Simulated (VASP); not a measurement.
Wanted: the native input for a VASP 6.6.1 run.

```yaml
Task: single point
Functional: PBE
Potentials_or_basis: VASP PAW PBE potentials, release 64 (Zr_sv, F)
Cutoff: 600 eV
k_mesh: 7 × 7 × 4
Occupations: gaussian, width 0.2 eV
Spin: no spin polarisation
Dipole_correction: no
Further_INCAR_settings: ALGO = Normal; EDIFF = 1e-06; NBANDS = 22
```

The structure of Zr2F lies in POSCAR:

```
Zr2F
1.0
    3.0643718904      0.0000000000      0.0000000000
   -1.5321859452      2.6538239037      0.0000000000
    0.0000000000      0.0000000000      7.4163972868
Zr F
2 1
Direct
    0.0000000000      0.0000000000      0.7157158925
    0.0000000000      0.0000000000      0.2842841075
    0.0000000000      0.0000000000      0.0000000000
```

The cell was generated, and may not be a known phase.

One way to write it, as run:

INCAR

```
PREC = Accurate ; ENCUT = 600
EDIFF = 1E-6 ; ISMEAR = 0
SIGMA = 0.2 ; LREAL = F
LASPH = T ; NELM = 120
ALGO = Normal ; ISIF = 2
LWAVE = F ; LCHARG = T
GGA = PE ; LELF = T
LVHAR = T ; NBANDS = 22
GGA_COMPAT = F
```

KPOINTS

```
regular mesh
0
Gamma
  7 7 4
```

Potentials or basis: VASP PAW PBE potentials, release 64 (Zr_sv, F).

Launch:

```console
$ cat potpaw_PBE.64/Zr_sv/POTCAR potpaw_PBE.64/F/POTCAR > POTCAR
$ mpirun -np 1 vasp_std > vasp.out
```

It gave:

- Pressure: 0.1 GPa
- Largest force: 0.014 eV/Å
- Band gap on the k mesh: zero (an odd number of electrons rules out a gap without spin polarisation)

Wall time 34 s on 1 thread of Intel Xeon 8481C, with other jobs on the host, peak memory 0.19 GiB.
